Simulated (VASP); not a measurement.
Here is a VASP 6.6.1 calculation.

POSCAR

```
Sb
1.0
    3.2100000000      0.0000000000      0.0000000000
    0.0000000000      3.2100000000      0.0000000000
    0.0000000000      0.0000000000      3.2100000000
Sb
1
Direct
    0.0000000000      0.0000000000      0.0000000000
```

The input INCAR.step1:

```
SYSTEM = Sb
PREC = Accurate
ENCUT = 550
ISMEAR = -1
SIGMA = 0.1
LREAL = .False.
LASPH = .True.
NELM = 120
GGA = PE
ALGO = Normal
EDIFF = 1E-5
LWAVE = .True.
LCHARG = .False.
GGA_COMPAT = .False.
IBRION = 2
ISIF = 3
EDIFFG = -0.005
NELMIN = 4
NSW = 100
```

Contents of INCAR.step2:

```
SYSTEM = Sb
PREC = Accurate
ENCUT = 550
EDIFF = 1E-7
ISMEAR = -1
SIGMA = 0.1
LREAL = .False.
LASPH = .True.
NELM = 120
ALGO = Normal
ISIF = 3
LWAVE = .False.
LCHARG = .False.
METAGGA = R2SCAN
LMIXTAU = .True.
IBRION = 2
NSW = 60
EDIFFG = -0.03
ISTART = 1
GGA_COMPAT = .False.
NELMIN = 4
```

The input KPOINTS:

```
Automatic mesh
0
Gamma
  6 6 6
  0 0 0
```

Potentials or basis: VASP PAW PBE potentials, release 64 (Sb).

The run is started by

```console
$ cat potpaw_PBE.64/Sb/POTCAR > POTCAR
$ cp INCAR.step1 INCAR
$ mpirun -np 1 vasp_std > vasp.out
$ cp INCAR.step2 INCAR
$ mpirun -np 1 vasp_std > vasp.out
```

**Question.** What does it give for the band gap on the k mesh?

**Answer.** Zero (an odd number of electrons rules out a gap without spin polarisation).

**Question.** Estimate the space group after relaxing (to 0.1 Å).

**Answer.** Pm-3m (No. 221).

**Question.** Estimate the relaxed cell.

**Answer.** a = 3.096 Å, b = 3.096 Å, c = 3.096 Å, α = 90.00°, β = 90.00°, γ = 90.00°.

**Question.** Predict the relaxed volume.

**Answer.** 29.67 Å³/atom.

The path:
```csv
step,energy change (eV),largest force (eV/Å),pressure (GPa),volume (Å³)
1,0.0000,0.0000,-4.51,33.08
2,-0.0482,0.0000,1.66,28.82
3,-0.0526,0.0000,0.01,29.67
```

Caveat: the PAW data sets were made with another functional, which shifts forces and pressure a little; spin-orbit coupling is left out, which moves the levels of the heavy elements; an odd number of electrons without spin polarisation forces a metal; a magnetic or distorted state may lie lower.

Time and hardware: the r2SCAN cell relaxation behind this took 96 s of wall time on one MPI rank of Intel Xeon 8481C. The host was shared, so the time is rough.
